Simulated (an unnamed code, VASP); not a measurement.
One calculation of GeIrRu3, two programs

```xyz
5
Lattice="3.9093 0.0000 0.0000 -1.9546 3.3855 0.0000 0.0000 0.0000 6.0041" Properties=species:S:1:pos:R:3 pbc="T T T"
Ge    0.0000    0.0000    0.0000
Ru    1.9546    0.0000    0.0000
Ru   -0.9773    1.6928    0.0000
Ru    0.9773    1.6928    0.0000
Ir    0.0000    0.0000    3.0020
```

Alike in both runs: task relaxation of cell and atoms; functional PBE; k mesh 6 × 6 × 4; occupations gaussian, width 0.1 eV; no spin polarisation.

|  | VASP | unnamed code |
| --- | --- | --- |
| version | VASP 6.6.1 | unnamed code |
| potentials or method | VASP PAW PBE potentials, release 64 (Ge_d, Ru_pv, Ir), cutoff 600 eV | scalar-relativistic, plane waves, PAW |
| valence electrons in the cell | 65 | 79 |

The unnamed code gave:

```
gap on the k mesh at the Fermi level, each at its own relaxed structure (eV) : none
relaxed volume (Å³/atom)                                                     : 20.05
relaxed cell length with the largest relative difference (Å)                 : 4.572
```

Task: What did VASP give for the same quantities?

Result: gap on the k mesh at the Fermi level, each at its own relaxed structure (eV): none; relaxed volume (Å³/atom): 20.06; relaxed cell length with the largest relative difference (Å): 4.580.

A gap of «none» marks a metal or a gap that the smearing closes. VASP's potentials hold 65 valence electrons a cell and the unnamed code's 79, so a difference there can come from the potentials and not from the codes.

Neither program's run includes spin-orbit coupling. Noted on VASP's run: the volume moved by over 15 %.

Run times:

|  | VASP | unnamed code |
| --- | --- | --- |
| wall time | not given | 28 s |
| run on | 1 core | 1 thread |
| processor | Intel Xeon 6975P-C (Granite Rapids) | AMD EPYC 9R45 (Zen 5) |
| launch command | `mpirun -np 1 vasp_std > vasp.out` | `dft run input.yaml --threads 1 --pin off --max-ram 2560MiB --backend cpu --events-out ev --progress --plain --runs-dir out` |

Each run was timed once on a host shared with other jobs, which can slow it. The unnamed code's time covers its whole relaxation, of 17 steps. The unnamed code was a development build.
